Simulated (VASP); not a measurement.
**Hf3As4: relaxation of cell and atoms with PBE**

Hf3As4:

```
CELL_PARAMETERS angstrom
6.16033 0.00000 0.00000
0.00000 6.16033 0.00000
0.00000 0.00000 6.16033
ATOMIC_POSITIONS crystal
Hf 0.00000 0.00000 0.50000
Hf 0.00000 0.50000 0.00000
Hf 0.50000 0.00000 0.00000
As 0.25000 0.25000 0.25000
As 0.25000 0.75000 0.75000
As 0.75000 0.25000 0.75000
As 0.75000 0.75000 0.25000
```

This cell differs from its parent crystal: atoms taken out.

* Program: VASP 6.6.1
* Task: relaxation of cell and atoms
* Functional: PBE
* Potentials or basis: VASP PAW PBE potentials, release 64 (Hf_pv, As)
* Cutoff: 600 eV
* k mesh: 4 × 4 × 4
* Occupations: gaussian, width 0.1 eV
* Spin: no spin polarisation
* Dipole correction: no
* Further INCAR settings: ALGO = Normal; EDIFF = 1e-06; IBRION = 2; EDIFFG = -0.04; NSW = 90; ISIF = 3

```yaml
Relaxed_volume: 28.93 Å³/atom
Relaxed_cell: a = 5.873 Å, b = 5.873 Å, c = 5.873 Å, α = 90.00°, β = 90.00°, γ = 90.00°
Space_group_after_relaxing_to_0.1_Å: P-43m (No. 215)
Energy_gained_by_relaxing: 64.0 meV/atom
Ionic_steps: 9
Pressure_after_relaxing: -0.1 GPa
Band_gap_on_the_k_mesh: 1.05 eV (least direct gap 1.10 eV)
```

Step by step:
```csv
step,energy change (eV),largest force (eV/Å),pressure (GPa),volume (Å³)
1,0.0000,0.3251,-5.06,233.78
2,-0.1224,0.8368,5.16,199.89
3,-0.3458,0.2665,-0.12,214.01
4,-0.3457,0.2803,-0.01,213.63
5,-0.3588,0.2660,0.00,212.78
6,-0.3936,0.2168,-0.01,210.23
7,-0.4394,0.0903,-0.06,205.21
8,-0.4009,0.2893,-0.28,195.39
9,-0.4482,0.0136,-0.07,202.52
```

Final structure:
```
Hf As
1.0
     5.87253    0.00000    0.00000
     0.00000    5.87253    0.00000
     0.00000    0.00000    5.87253
Hf As
3 4
Direct
  0.00000 0.00000 0.50000
  0.00000 0.50000 0.00000
  0.50000 0.00000 0.00000
  0.26445 0.26445 0.26445
  0.26445 0.73555 0.73555
  0.73555 0.26445 0.73555
  0.73555 0.73555 0.26445
```

Levels at points of the mesh, in eV from the valence-band top:
| k point | band 21 | band 22 | band 23 | band 24 | band 25 | band 26 | band 27 | band 28 | band 29 | band 30 |
| --- | --- | --- | --- | --- | --- | --- | --- | --- | --- | --- |
| (0.00, 0.00, 0.00) | -0.42 | -0.42 | 0.00 | 0.00 | 0.00 | 1.37 | 1.37 | 1.37 | 2.13 | 2.13 |
| (0.50, 0.00, 0.00) | -1.19 | -0.64 | -0.64 | -0.13 | -0.13 | 1.25 | 1.54 | 1.54 | 1.76 | 2.42 |
| (0.50, 0.50, 0.00) | -1.17 | -0.95 | -0.70 | -0.15 | -0.15 | 1.78 | 2.05 | 2.05 | 2.46 | 2.93 |
| (0.50, 0.50, 0.50) | -0.99 | -0.99 | -0.26 | -0.26 | -0.26 | 2.70 | 2.70 | 2.70 | 2.85 | 2.85 |

Run time: 6.1 min on 1 thread of AMD EPYC 9R45 (Zen 5), on a shared host, peak memory 0.37 GiB.

Caveat: the cell differs from its parent crystal (atoms taken out); spin-orbit coupling is left out, which moves the levels of the heavy elements. A k mesh can miss the band edges.
